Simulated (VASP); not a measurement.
# Si (Fd-3m) in VASP: single point with PBE

Aim: the single point of Si with PBE.

All numbers are computed with VASP 6.6.1; they aren't measurements. Logs are shortened: lines on timing, memory, paths and dates and some standing lists are left out, and cuts for length are marked.

### Step 1. The cell of the first run

The structure is cubic, space group Fd-3m (No. 227). The conventional cell has a = 5.470 Å, b = 5.470 Å, c = 5.470 Å, α = 90.00°, β = 90.00°, γ = 90.00°. Si (site symmetry -43m) has 4 Si at 2.37 Å within 3.1 Å.

### Step 2. Single point, PBE

The input, INCAR:

```
PREC = Accurate
ENCUT = 520
EDIFF = 1E-6
ISMEAR = 0
SIGMA = 0.01
LREAL = Auto
LASPH = True
NELM = 80
ALGO = Normal
ISIF = 2
LWAVE = False
LCHARG = True
GGA = PE
LELF = True
LVHAR = True
NBANDS = 46
```

The input, KPOINTS:

```
Automatic mesh
0
Gamma
  2 2 2
```

The input, POSCAR:

```
Si
1.0
    0.0000000000      5.4700937543     -5.4700937543
    5.4700937543      5.4700937543      0.0000000000
    5.4700937543      0.0000000000     -5.4700937543
Si
16
Direct
    0.1250000000      0.1250000000      0.1250000000
    0.1250000000      0.6250000000      0.1250000000
    0.6250000000      0.1250000000      0.1250000000
    0.6250000000      0.6250000000      0.1250000000
    0.1250000000      0.1250000000      0.6250000000
    0.1250000000      0.6250000000      0.6250000000
    0.6250000000      0.1250000000      0.6250000000
    0.6250000000      0.6250000000      0.6250000000
    0.2500000000      0.7500000000      0.2500000000
    0.2500000000      0.2500000000      0.2500000000
    0.7500000000      0.7500000000      0.2500000000
    0.7500000000      0.2500000000      0.2500000000
    0.2500000000      0.7500000000      0.7500000000
    0.2500000000      0.2500000000      0.7500000000
    0.7500000000      0.7500000000      0.7500000000
    0.7500000000      0.2500000000      0.7500000000
```

Potentials or basis: VASP PAW PBE potentials, release 64 (Si).

Launch:

```console
$ cat potpaw_PBE.64/Si/POTCAR > POTCAR
$ mpirun -np 1 vasp_std > vasp.out
```

OUTCAR:

```text
PREC = Accurate
   ENCUT = 520
   EDIFF = 1E-6
   ISMEAR = 0
   LREAL = Auto
   LASPH = True
   NELM = 80
   ISIF = 2
   GGA = PE

 ion  position               nearest neighbor table
   1  0.125  0.125  0.125-  10 2.37   9 2.37  12 2.37  14 2.37
   2  0.125  0.625  0.125-   9 2.37  10 2.37  11 2.37  13 2.37
   3  0.625  0.125  0.125-  12 2.37  11 2.37  10 2.37  16 2.37
   4  0.625  0.625  0.125-  11 2.37   9 2.37  12 2.37  15 2.37
   5  0.125  0.125  0.625-  14 2.37  13 2.37  10 2.37  16 2.37
   6  0.125  0.625  0.625-  13 2.37   9 2.37  14 2.37  15 2.37
[... 8 lines left out ...]
  15  0.750  0.750  0.750-   8 2.37   6 2.37   7 2.37   4 2.37
  16  0.750  0.250  0.750-   7 2.37   5 2.37   3 2.37   8 2.37

  LATTYP: Found a face centered cubic cell.
 ALAT       =    10.9401875086

  Lattice vectors:

 A1 = (   0.0000000000,   5.4700937543,  -5.4700937543)
 A2 = (   5.4700937543,   5.4700937543,   0.0000000000)
 A3 = (   5.4700937543,   0.0000000000,  -5.4700937543)

Analysis of symmetry for initial positions (statically):
=====================================================================
 Subroutine PRICEL returns following result:

  LATTYP: Found a face centered cubic cell.
 ALAT       =     5.4700937543

  Lattice vectors:

 A1 = (   0.0000000000,   2.7350468771,  -2.7350468771)
 A2 = (   2.7350468771,   2.7350468771,   0.0000000000)
 A3 = (   2.7350468771,   0.0000000000,  -2.7350468771)

   8 primitive cells build up your supercell.

 Routine SETGRP: Setting up the symmetry group for a
 face centered cubic supercell.

 Subroutine GETGRP returns: Found 48 space group operations
 (whereof 24 operations were pure point group operations)
 out of a pool of 48 trial point group operations.

The static configuration has the point symmetry T_d .
 The point group associated with its full space group is O_h .

Analysis of symmetry for dynamics (positions and initial velocities):
=====================================================================
 Subroutine PRICEL returns following result:

  LATTYP: Found a face centered cubic cell.
 ALAT       =     5.4700937543

  Lattice vectors:

 A1 = (   0.0000000000,   2.7350468771,  -2.7350468771)
 A2 = (   2.7350468771,   2.7350468771,   0.0000000000)
 A3 = (   2.7350468771,   0.0000000000,  -2.7350468771)

   8 primitive cells build up your supercell.

 Routine SETGRP: Setting up the symmetry group for a
 face centered cubic supercell.

 Subroutine GETGRP returns: Found 48 space group operations
 (whereof 24 operations were pure point group operations)
 out of a pool of 48 trial point group operations.

The dynamic configuration has the point symmetry T_d .
 The point group associated with its full space group is O_h .

 Subroutine INISYM returns: Found 48 space group operations
 (whereof 24 operations are pure point group operations),
 and found     8 'primitive' translations

----------------------------------------------------------------------------------------

                                     Primitive cell

  volume of cell :      40.9189

  direct lattice vectors                    reciprocal lattice vectors
     0.000000000  2.735046877 -2.735046877    -0.182812223  0.182812223 -0.182812223
     2.735046877  2.735046877  0.000000000     0.182812223  0.182812223  0.182812223
     2.735046877  0.000000000 -2.735046877     0.182812223 -0.182812223 -0.182812223

  length of vectors
     3.867940387  3.867940387  3.867940387     0.316640059  0.316640059  0.316640059

  position of ions in fractional coordinates (direct lattice)
     0.250000000  0.250000000  0.250000000
     0.500000000  0.500000000  0.500000000

  ion indices of the primitive-cell ions
   primitive index   ion index
                 1           1
                 2          10

----------------------------------------------------------------------------------------

 KPOINTS: Automatic mesh

Automatic generation of k-mesh.
 Grid dimensions read from file:
 generate k-points for:    2    2    2

 Generating k-lattice:

  Cartesian coordinates                     Fractional coordinates (reciprocal lattice)
    -0.045703056  0.045703056 -0.045703056     0.500000000  0.000000000  0.000000000
     0.045703056  0.045703056  0.045703056     0.000000000  0.500000000  0.000000000
     0.045703056 -0.045703056 -0.045703056     0.000000000  0.000000000  0.500000000

  Length of vectors
     0.079160015  0.079160015  0.079160015

  Shift w.r.t. Gamma in fractional coordinates (k-lattice)
     0.000000000  0.000000000  0.000000000

 Subroutine IBZKPT returns following result:
 ===========================================

 Found      3 irreducible k-points:

 Following reciprocal coordinates:
            Coordinates               Weight
  0.000000  0.000000  0.000000      1.000000
  0.500000  0.000000  0.000000      4.000000
  0.500000  0.500000  0.000000      3.000000
   k-points           NKPTS =      3   k-points in BZ     NKDIM =      3   number of bands    NBANDS=     46
   number of dos      NEDOS =    301   number of ions     NIONS =     16
   total plane-waves  NPLWV = 216000
   dimension x,y,z NGX =    60 NGY =   60 NGZ =   60
   dimension x,y,z NGXF=   120 NGYF=  120 NGZF=  120
   ions per type =              16
   NGX,Y,Z   is equivalent  to a cutoff of  12.89, 12.89, 12.89 a.u.
   NGXF,Y,Z  is equivalent  to a cutoff of  25.79, 25.79, 25.79 a.u.
 SYSTEM =  unknown system
   PREC   = accura    normal or accurate (medium, high low for compatibility)
   ISTART =      0    job   : 0-new  1-cont  2-samecut
   ICHARG =      2    charge: 1-file 2-atom 10-const
   ISPIN  =      1    spin polarized calculation?
   LNONCOLLINEAR =      F non collinear calculations
   LSORBIT =      F    spin-orbit coupling
   LASPH  =      T    aspherical Exc in radial PAW
   ENCUT  =  520.0 eV  38.22 Ry    6.18 a.u.  14.38 14.38 14.38*2*pi/ulx,y,z
   NELM   =     80;   NELMIN=  2; NELMDL= -5     # of ELM steps
   EDIFF  = 0.1E-05   stopping-criterion for ELM
   LREAL  =      T    real-space projection
   EDIFFG = 0.1E-04   stopping-criterion for IOM
   NSW    =      0    number of steps for IOM
   IBRION =     -1    ionic relax: 0-MD 1-quasi-New 2-CG
   NFREE  =      0    steps in history (QN), initial steepest desc. (CG)
   ISIF   =      2    stress and relaxation
   ISYM   =      2    0-nonsym 1-usesym 2-fastsym
   POTIM  = 0.5000    time-step for ionic-motion
   TEBEG  =    0.0;   TEEND  =   0.0 temperature during run
   PSTRESS=    0.0 pullay stress
   NELECT =      64.0000    total number of electrons
   NUPDOWN=      -1.0000    fix difference up-down
   EMIN   =  10.00;   EMAX   =-10.00  energy-range for DOS
   EFERMI =   0.00;   METHOD = LEGACY
   ISMEAR =     0;   SIGMA  =   0.01  broadening in eV -4-tet -1-fermi 0-gaus
   EFERMI_NEDOS =   21; number of points for ismear=-14 and -15
   IALGO  =     38    algorithm
   IMIX   =      4    mixing-type and parameters
     AMIX     =   0.40;   BMIX     =  1.00
     AMIX_MAG =   1.60;   BMIX_MAG =  1.00
  volume/ion in A,a.u.               =      20.46       138.07
  Fermi-wavevector in a.u.,A,eV,Ry     =   0.950160  1.795542 12.283393  0.902804
  Thomas-Fermi vector in A             =   2.078511
   LORBIT       =      0    0 simple, 1 ext, 2 COOP (PROOUT), +10 PAW based schemes
   GGA     = PE    functional components
   LHFCALC =     F    Hartree Fock is set to
   AEXX    =    0.0000 exact exchange contribution
   IVDW    =     0    specifies the selected vdW correction
   LEPSILON=     F    determine dielectric tensor
   LRPA    =     F    only Hartree local field effects (RPA)
 non-spin polarized calculation
 Gauss-broadening in eV      SIGMA  =   0.01
  energy-cutoff  :      520.00
  volume of cell :      327.35
 maximum number of plane-waves:      8824
 NGX is ok and might be reduce to    60
   NGX = 29   NGY = 29   NGZ = 29

 number of electron      64.0000007 magnetization

 Free energy of the ion-electron system (eV)
  ---------------------------------------------------
  ext. energy  EPLUGINS =         0.00000000
  ---------------------------------------------------
  free energy    TOTEN  =       -85.32825945 eV

  energy without entropy =      -85.32825945  energy(sigma->0) =      -85.32825945

 E-fermi :   5.7046     XC(G=0):  -9.2974

 val. band max:        5.6521777121   @ k =   0.0000   0.0000   0.0000
 cond. band min:       6.3884696914   @ k =   0.0000   0.0000   0.0000
 fundamental gap:      0.7362919793
 Fermi energy:         5.7045886517

 k-point     1 :       0.0000    0.0000    0.0000
  band No.  band energies     occupation
      1      -6.1659      2.00000
      2      -3.8861      2.00000
      3      -3.8861      2.00000
      4      -3.8861      2.00000
      5      -3.8861      2.00000
      6      -2.0967      2.00000
[... 36 lines left out ...]
     43       8.1908      0.00000
     44       8.1908      0.00000

 k-point     2 :       0.5000    0.0000    0.0000
  band No.  band energies     occupation
      1      -5.3809      2.00000
      2      -5.3809      2.00000
      3      -3.5012      2.00000
      4      -3.5012      2.00000
      5      -3.5012      2.00000
      6      -3.5012      2.00000
[... 36 lines left out ...]
     43       9.1251      0.00000
     44       9.1251      0.00000

 k-point     3 :       0.5000    0.5000    0.0000
  band No.  band energies     occupation
      1      -5.1033      2.00000
      2      -5.1033      2.00000
      3      -4.1614      2.00000
      4      -4.1614      2.00000
      5      -4.1614      2.00000
      6      -4.1614      2.00000
[... 36 lines left out ...]
     43       9.9121      0.00000
     44       9.9121      0.00000
 [bands above 44 left out]

------------------------ aborting loop because EDIFF is reached ----------------------------------------

  FORCE on cell =-STRESS in cart. coord.  units (eV):
  Direction    XX          YY          ZZ          XY          YZ          ZX
  --------------------------------------------------------------------------------------
  -------------------------------------------------------------------------------------
  Total        1.0651410      1.0651410      1.0651410     -0.0000000     -0.0000000     -0.0000000
  in kB        5.2131881      5.2131881      5.2131881     -0.0000000     -0.0000000     -0.0000000
  external PRESSURE =       5.2131881 kB  Pullay stress =       0.0000000 kB

 VOLUME and BASIS-vectors are now :
 -----------------------------------------------------------------------------
  energy-cutoff  :      520.00
  volume of cell :      327.35
      direct lattice vectors                 reciprocal lattice vectors
     0.000000000  5.470093754 -5.470093754    -0.091406112  0.091406112 -0.091406112
     5.470093754  5.470093754  0.000000000     0.091406112  0.091406112  0.091406112
     5.470093754  0.000000000 -5.470093754     0.091406112 -0.091406112 -0.091406112

 POSITION                                       TOTAL-FORCE (eV/Angst)
 -----------------------------------------------------------------------------------
      1.36752      1.36752     -1.36752         0.000000     -0.000000      0.000000
      4.10257      4.10257     -1.36752         0.000000      0.000000      0.000000
      1.36752      4.10257     -4.10257         0.000000     -0.000000     -0.000000
      4.10257      6.83762     -4.10257         0.000000     -0.000000      0.000000
      4.10257      1.36752     -4.10257        -0.000000      0.000000     -0.000000
      6.83762      4.10257     -4.10257        -0.000000      0.000000     -0.000000
[... 8 lines left out ...]
      8.20514      8.20514     -8.20514        -0.000000      0.000000     -0.000000
      5.47009      5.47009     -8.20514        -0.000000     -0.000000     -0.000000
 -----------------------------------------------------------------------------------
    total drift:                               -0.000000      0.000000     -0.000000

  FREE ENERGIE OF THE ION-ELECTRON SYSTEM (eV)
  ---------------------------------------------------
  free  energy   TOTEN  =       -85.3282594461 eV

  energy  without entropy=      -85.3282594461  energy(sigma->0) =      -85.32825945
```

Wall time 3.7 min (1 thread of Intel Xeon 6975P-C, shared host); peak memory 0.44 GiB.

What came out:

- Free energy: -85.3283 eV
- Pressure: 0.5 GPa
- Band gap on the k mesh: 0.74 eV

Levels at points of the mesh, in eV from the valence-band top:
```
           k point  band 29  band 30  band 31  band 32  band 33  band 34  band 35  band 36
(0.00, 0.00, 0.00)    -1.18     0.00     0.00     0.00     0.74     0.74     0.74     0.74
(0.50, 0.00, 0.00)    -0.75    -0.75    -0.75    -0.75     1.53     1.53     1.53     1.53
(0.50, 0.50, 0.00)    -1.31    -1.31    -1.31    -1.31     1.14     1.14     2.42     2.42
```

Caveat: the k points lie up to 0.50 Å⁻¹ apart. PBE gaps usually lie below the measured ones, often by a third to a half.
